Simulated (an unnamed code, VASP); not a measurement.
# Bi in VASP and in the unnamed code

File INCAR:

```
SYSTEM = Bi
PREC = Accurate ; ENCUT = 520
EDIFF = 1E-6 ; ISMEAR = 0
SIGMA = 0.1 ; LREAL = .False.
LASPH = .True. ; NELM = 100
ALGO = Fast ; ISIF = 2
LWAVE = .False. ; LCHARG = .True.
GGA = PE ; LELF = .True.
LVHAR = .True. ; NBANDS = 14
```

The input KPOINTS:

```
Automatic mesh
0
Gamma
  14 14 14
  0 0 0
```

Contents of POSCAR:

```
Bi
1.0
   -4.4087077606      4.0161253454      1.3557884197
    4.4087077606     -4.0161253454      1.3557884197
    4.4087077606      4.0161253454     -1.3557884197
Bi
1
Direct
    0.0000000000      0.0000000000      0.0000000000
```

Input for the unnamed code:

```yaml
crystal:
  lattice:
    - [-4.4087077606, 4.0161253454, 1.3557884197]
    - [4.4087077606, -4.0161253454, 1.3557884197]
    - [4.4087077606, 4.0161253454, -1.3557884197]
  atoms:
    - { symbol: Bi, position: [0.0, 0.0, 0.0] }
basis:
  ecutwfc: 420
kpoints:
  mp_grid: { grid: [14, 14, 14] }
hamiltonian:
  xc: pbe
scf:
  occupations: { method: gaussian, width: 0.1 }
output:
  forces: true
  stress: true
  eigenvalues: true
```

Alike in both runs: task single point; functional PBE; k mesh 14 × 14 × 14; occupations gaussian, width 0.1 eV; no spin polarisation.

```csv
,VASP,unnamed code
version,VASP 6.6.1,unnamed code
potentials or method,"VASP PAW PBE potentials, release 64 (Bi_d)","scalar-relativistic, plane waves, PAW"
plane-wave cutoff (eV),520,420
valence electrons in the cell,15,15
```

|  | VASP | unnamed code | unnamed code less VASP |
| --- | --- | --- | --- |
| gap on the k mesh at the Fermi level (eV) | none | none | - |
| pressure (GPa) | 2.1 | 2.2 | +0.04 |
| traceless stress, the component that is largest in VASP (GPa) | 4.72 | 4.75 | +0.031 |

A gap of «none» marks a metal or a gap that the smearing closes.

Spin-orbit coupling is off throughout.

Cost of the runs:

|  | VASP | unnamed code |
| --- | --- | --- |
| wall time | not given | 14 s |
| run on | 1 core | 1 thread |
| processor | virtual AMD Turin | not recorded |
| launch command | `mpirun -np 1 vasp_std > vasp.out` | `dft run input.yaml --threads 1 --pin off --max-ram 1331MiB --backend cpu --events-out ev --progress --plain --runs-dir out` |

Each run was timed once on a host shared with other jobs, which can slow it. A run may also have computed things that aren't shown. The unnamed code was a development build.
